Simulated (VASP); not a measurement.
# MgO (P6_3mc) in VASP: dielectric tensor with r2SCAN

Aim: the dielectric tensor of MgO with r2SCAN.

Everything below comes from runs of VASP 6.6.1. Logs are shortened: lines on timing, memory, paths and dates and some standing lists are left out, and cuts for length are marked.

### Step 1. The cell of the first run

It takes space group P6_3mc (No. 186, hexagonal). Conventional cell: a = 3.247 Å, b = 3.247 Å, c = 10.396 Å, α = 90.00°, β = 90.00°, γ = 120.00°. Mg (site symmetry 3m) has 4 O at 1.97 to 1.99 Å within 2.6 Å. Within 2.6 Å of Mg (site symmetry 3m) lie 4 O at 1.97 to 1.98 Å. Within 2.6 Å of O (site symmetry 3m) lie 4 Mg at 1.98 to 1.99 Å. Within 2.6 Å of O (site symmetry 3m) lie 4 Mg at 1.97 Å.

### Step 2. Dielectric tensor, r2SCAN

The input, INCAR:

```
SYSTEM = MgO
  ALGO = Normal
  EDIFF = 1E-8
  ENCUT = 520
  ISIF = 2
  ISMEAR = 0
  LASPH = .TRUE.
  LCALCEPS = .TRUE.
  LCHARG = .FALSE.
  LMIXTAU = .TRUE.
  LREAL = .FALSE.
  LWAVE = .FALSE.
  METAGGA = R2SCAN
  NELM = 80
  PREC = Accurate
  SIGMA = 0.01
```

The input, KPOINTS:

```
k-points
0
G
  9 9 2
  0 0 0
```

The input, POSCAR:

```
MgO
1.0
    3.2466323825      0.0000000000      0.0000000000
   -1.6233161913      2.8116661200      0.0000000000
    0.0000000000      0.0000000000     10.3956308941
Mg O
4 4
Direct
    0.0000000000      0.0000000000     -0.0021420002
    0.3333333333      0.6666666667      0.2492181725
    0.0000000000      0.0000000000      0.4978579998
    0.6666666667      0.3333333333      0.7492181725
    0.0000000000      0.0000000000      0.1891471485
    0.3333333333      0.6666666667      0.4387766792
    0.0000000000      0.0000000000      0.6891471485
    0.6666666667      0.3333333333      0.9387766792
```

Potentials or basis: VASP PAW PBE potentials, release 64 (Mg, O).

Command:

```
$ cat potpaw_PBE.64/Mg/POTCAR potpaw_PBE.64/O/POTCAR > POTCAR
$ mpirun -np 1 vasp_std > vasp.out
```

OUTCAR:

```text
SYSTEM = MgO
   EDIFF = 1E-8
   ENCUT = 520
   ISIF = 2
   ISMEAR = 0
   LASPH = .TRUE.
   LREAL = .FALSE.
   METAGGA = R2SCAN
   NELM = 80
   PREC = Accurate

 ion  position               nearest neighbor table
   1  0.000  0.000  0.998-   8 1.97   8 1.97   8 1.97   5 1.99   4 3.19   4 3.19   4 3.19   2 3.22
                             2 3.22   2 3.22
   2  0.333  0.667  0.249-   6 1.97   5 1.98   5 1.98   5 1.98   3 3.19   3 3.19   3 3.19   1 3.22
                             1 3.22   1 3.22
   3  0.000  0.000  0.498-   6 1.97   6 1.97   6 1.97   7 1.99   2 3.19   2 3.19   2 3.19   4 3.22
                             4 3.22   4 3.22
   4  0.667  0.333  0.749-   8 1.97   7 1.98   7 1.98   7 1.98   1 3.19   1 3.19   1 3.19   3 3.22
                             3 3.22   3 3.22
   5  0.000  0.000  0.189-   2 1.98   2 1.98   2 1.98   1 1.99
   6  0.333  0.667  0.439-   2 1.97   3 1.97   3 1.97   3 1.97
   7  0.000  0.000  0.689-   4 1.98   4 1.98   4 1.98   3 1.99
   8  0.667  0.333  0.939-   4 1.97   1 1.97   1 1.97   1 1.97

  LATTYP: Found a hexagonal cell.
 ALAT       =     3.2466323825
 C/A-ratio  =     3.2019735127

  Lattice vectors:

 A1 = (   3.2466323825,   0.0000000000,   0.0000000000)
 A2 = (  -1.6233161913,   2.8116661200,   0.0000000000)
 A3 = (   0.0000000000,   0.0000000000,  10.3956308941)

Analysis of symmetry for initial positions (statically):
=====================================================================
 Subroutine PRICEL returns:
 Original cell was already a primitive cell.

 Routine SETGRP: Setting up the symmetry group for a
 hexagonal supercell.

 Subroutine GETGRP returns: Found 12 space group operations
 (whereof  6 operations were pure point group operations)
 out of a pool of 24 trial point group operations.

The static configuration has the point symmetry C_3v.
 The point group associated with its full space group is C_6v.

Analysis of symmetry for dynamics (positions and initial velocities):
=====================================================================
 Subroutine PRICEL returns:
 Original cell was already a primitive cell.

 Routine SETGRP: Setting up the symmetry group for a
 hexagonal supercell.

 Subroutine GETGRP returns: Found 12 space group operations
 (whereof  6 operations were pure point group operations)
 out of a pool of 24 trial point group operations.

The dynamic configuration has the point symmetry C_3v.
 The point group associated with its full space group is C_6v.

 Subroutine INISYM returns: Found 12 space group operations
 (whereof  6 operations are pure point group operations),
 and found     1 'primitive' translations

----------------------------------------------------------------------------------------

                                     Primitive cell

  volume of cell :      94.8960

  direct lattice vectors                    reciprocal lattice vectors
     3.246632383  0.000000000  0.000000000     0.308011466  0.177830503  0.000000000
    -1.623316191  2.811666120  0.000000000     0.000000000  0.355661006  0.000000000
     0.000000000  0.000000000 10.395630894     0.000000000  0.000000000  0.096194258

  length of vectors
     3.246632383  3.246632383 10.395630894     0.355661006  0.355661006  0.096194258

  position of ions in fractional coordinates (direct lattice)
     0.000000000  0.000000000  0.997858000
     0.333333333  0.666666667  0.249218173
     0.000000000  0.000000000  0.497858000
     0.666666667  0.333333333  0.749218173
     0.000000000  0.000000000  0.189147148
     0.333333333  0.666666667  0.438776679
     0.000000000  0.000000000  0.689147148
     0.666666667  0.333333333  0.938776679

  ion indices of the primitive-cell ions
   primitive index   ion index
                 1           1
                 2           2
                 3           3
                 4           4
                 5           5
                 6           6
                 7           7
                 8           8

----------------------------------------------------------------------------------------
[... 78 lines left out ...]
   TEBEG  =    0.0;   TEEND  =   0.0 temperature during run
   PSTRESS=    0.0 pullay stress
   NELECT =      32.0000    total number of electrons
   NUPDOWN=      -1.0000    fix difference up-down
   EMIN   =  10.00;   EMAX   =-10.00  energy-range for DOS
   EFERMI =   0.00;   METHOD = LEGACY
   ISMEAR =     0;   SIGMA  =   0.01  broadening in eV -4-tet -1-fermi 0-gaus
   EFERMI_NEDOS =   21; number of points for ismear=-14 and -15
   IALGO  =     38    algorithm
   IMIX   =      4    mixing-type and parameters
     AMIX     =   0.40;   BMIX     =  1.00
     AMIX_MAG =   1.60;   BMIX_MAG =  1.00
  volume/ion in A,a.u.               =      11.86        80.05
  Fermi-wavevector in a.u.,A,eV,Ry     =   1.139486  2.153316 17.666184  1.298428
  Thomas-Fermi vector in A             =   2.276189
   LORBIT       =      0    0 simple, 1 ext, 2 COOP (PROOUT), +10 PAW based schemes
   METAGGA = R2SCAN    functional components
   LHFCALC =     F    Hartree Fock is set to
   AEXX    =    0.0000 exact exchange contribution
   IVDW    =     0    specifies the selected vdW correction
   LEPSILON=     F    determine dielectric tensor
   LRPA    =     F    only Hartree local field effects (RPA)
   LRPA       =     F
 non-spin polarized calculation
 Gauss-broadening in eV      SIGMA  =   0.01
  energy-cutoff  :      520.00
  volume of cell :       94.90
 maximum number of plane-waves:      2592
   NGX = 13   NGY = 13   NGZ = 39

 Total electronic dipole moment: p[elc]=(    -0.00000     0.00000    -0.48385 ) |e| Angst

 number of electron      32.0000020 magnetization

 Free energy of the ion-electron system (eV)
  ---------------------------------------------------
  ext. energy  EPLUGINS =         0.00000000
  ---------------------------------------------------
  free energy    TOTEN  =       -63.53833844 eV

  energy without entropy =      -63.53833844  energy(sigma->0) =      -63.53833844

 E-fermi :   0.5085     XC(G=0): -10.1726

 val. band max:        0.4534704792   @ k =   0.0000   0.0000   0.0000
 cond. band min:   10000.0000000000   @ k =   0.0000   0.0000   0.0000
 fundamental gap:   9999.5465295208
 Fermi energy:         0.5085055429

 k-point     1 :       0.0000    0.0000    0.0000
  band No.  band energies     occupation
      1     -16.4804      2.00000
      2     -16.1604      2.00000
      3     -16.1471      2.00000
      4     -15.8019      2.00000
      5      -2.6351      2.00000
      6      -1.4326      2.00000
[... 565 lines left out ...]
     20   10000.0000      0.00000
     21   10000.0000      0.00000

 [... further k-points ...]

------------------------ aborting loop because EDIFF is reached ----------------------------------------

            Ionic dipole moment: p[ion]=(     0.00000     0.00000    26.23224 ) |e| Angst

 Total electronic dipole moment: p[elc]=(    -0.00000    -0.00000    -0.47439 ) |e| Angst

 MACROSCOPIC STATIC DIELECTRIC TENSOR (including local field effects)
 ------------------------------------------------------
           2.772481    -0.000000    -0.000000
          -0.000000     2.772481     0.000000
           0.000000     0.000000     2.804548
 ------------------------------------------------------

 PIEZOELECTRIC TENSOR (including local field effects) (e Angst)
          XX          YY          ZZ          XY          YZ          ZX
  --------------------------------------------------------------------------------
  x     0.00000     0.00000     0.00000     0.00000    -0.00000     0.55623
  y    -0.00000    -0.00000     0.00000     0.00000     0.55630    -0.00000
  z     0.49397     0.49397    -0.81432    -0.00000     0.00000     0.00000

 PIEZOELECTRIC TENSOR (including local field effects) (C/m^2)
          XX          YY          ZZ          XY          YZ          ZX
  --------------------------------------------------------------------------------
  x     0.00000     0.00000     0.00000     0.00000    -0.00000     0.09391
  y    -0.00000    -0.00000     0.00000     0.00000     0.09392    -0.00000
  z     0.08340     0.08340    -0.13749    -0.00000     0.00000     0.00000

 BORN EFFECTIVE CHARGES (including local field effects) (in |e|, cummulative output)
 ---------------------------------------------------------------------------------
 ion    1
    1     1.79957    -0.00000     0.00000
    2    -0.00000     1.79957    -0.00000
    3     0.00000    -0.00000     1.89245
 ion    2
    1     1.82125    -0.00000     0.00000
    2    -0.00000     1.82125     0.00000
    3     0.00000    -0.00000     1.79835
 ion    3
    1     1.79957    -0.00000     0.00000
    2    -0.00000     1.79957     0.00000
    3    -0.00000     0.00000     1.89245
 ion    4
    1     1.82125    -0.00000     0.00000
    2    -0.00000     1.82125     0.00000
    3    -0.00000     0.00000     1.79835
 ion    5
    1    -1.80061     0.00000     0.00000
    2     0.00000    -1.80061     0.00000
    3     0.00000     0.00000    -1.85926
 ion    6
    1    -1.82022     0.00000    -0.00000
    2     0.00000    -1.82022     0.00000
    3     0.00000     0.00000    -1.83154
 ion    7
    1    -1.80061     0.00000     0.00000
    2     0.00000    -1.80061     0.00000
    3    -0.00000     0.00000    -1.85926
 ion    8
    1    -1.82022     0.00000     0.00000
    2     0.00000    -1.82022     0.00000
    3    -0.00000     0.00000    -1.83154

  FORCE on cell =-STRESS in cart. coord.  units (eV):
  Direction    XX          YY          ZZ          XY          YZ          ZX
  --------------------------------------------------------------------------------------
  -------------------------------------------------------------------------------------
  Total       -0.3236762     -0.3236762     -0.3069409      0.0000000      0.0000000      0.0000000
  in kB       -5.4647911     -5.4647911     -5.1822406      0.0000000      0.0000000      0.0000000
  external PRESSURE =      -5.3706076 kB  Pullay stress =       0.0000000 kB

 VOLUME and BASIS-vectors are now :
 -----------------------------------------------------------------------------
  energy-cutoff  :      520.00
  volume of cell :       94.90
      direct lattice vectors                 reciprocal lattice vectors
     3.246632383  0.000000000  0.000000000     0.308011466  0.177830503  0.000000000
    -1.623316191  2.811666120  0.000000000     0.000000000  0.355661006  0.000000000
     0.000000000  0.000000000 10.395630894     0.000000000  0.000000000  0.096194258

 POSITION                                       TOTAL-FORCE (eV/Angst)
 -----------------------------------------------------------------------------------
      0.00000      0.00000     10.37336        -0.000000      0.000000      0.002768
     -0.00000      1.87444      2.59078         0.000000     -0.000000     -0.001388
      0.00000      0.00000      5.17555         0.000000     -0.000000      0.002768
      1.62332      0.93722      7.78860        -0.000000      0.000000     -0.001388
      0.00000      0.00000      1.96630         0.000000      0.000000     -0.001168
     -0.00000      1.87444      4.56136        -0.000000      0.000000     -0.000211
      0.00000      0.00000      7.16412        -0.000000      0.000000     -0.001168
      1.62332      0.93722      9.75918        -0.000000      0.000000     -0.000211
 -----------------------------------------------------------------------------------
    total drift:                                0.000001      0.000002     -0.024544

  FREE ENERGIE OF THE ION-ELECTRON SYSTEM (eV)
  ---------------------------------------------------
  free  energy   TOTEN  =       -63.5383384375 eV

  energy  without entropy=      -63.5383384375  energy(sigma->0) =      -63.53833844
```

It took 2.7 h on 1 thread of AMD EPYC 9755, shared host; peak memory 0.69 GiB.

Results:

```
Band gap on the k mesh                  : 4.29 eV
Electronic dielectric tensor (diagonal) : 2.77, 2.77, 2.80
Born charges (mean of the diagonal)     : Mg +1.83, +1.81 (each value once); O -1.82 e
```

Levels at points of the mesh, in eV from the valence-band top:
```
           k point  band 14  band 15  band 16  band 17  band 18  band 19
(0.00, 0.00, 0.00)    -0.12    -0.12     0.00     4.29     6.66     6.76
(0.00, 0.00, 0.50)    -0.16    -0.16    -0.16     5.11     5.11     8.37
```

Electronic dielectric tensor:
```
2.77 0.00 0.00
0.00 2.77 0.00
0.00 0.00 2.80
```

Born effective charge tensors (e):
atom 1, Mg
```
1.80 0.00 0.00
0.00 1.80 0.00
0.00 0.00 1.89
```
atom 2, Mg
```
1.82 0.00 0.00
0.00 1.82 0.00
0.00 0.00 1.80
```
atom 3, Mg
```
1.80 0.00 0.00
0.00 1.80 0.00
0.00 0.00 1.89
```
atom 4, Mg
```
1.82 0.00 0.00
0.00 1.82 0.00
0.00 0.00 1.80
```
atom 5, O
```
-1.80  0.00  0.00
 0.00 -1.80  0.00
 0.00  0.00 -1.86
```
atom 6, O
```
-1.82  0.00  0.00
 0.00 -1.82  0.00
 0.00  0.00 -1.83
```
atom 7, O
```
-1.80  0.00  0.00
 0.00 -1.80  0.00
 0.00  0.00 -1.86
```
atom 8, O
```
-1.82  0.00  0.00
 0.00 -1.82  0.00
 0.00  0.00 -1.83
```

Dipole moments of the cell (e·Å, modulo the quantum): ionic 0.000, 0.000, 26.232; electronic 0.000, 0.000, -0.474

Caveat: the PAW data sets were made with another functional, which shifts forces and pressure a little.

The gap in the log of VASP goes by the Fermi energy; the results here count the filled bands.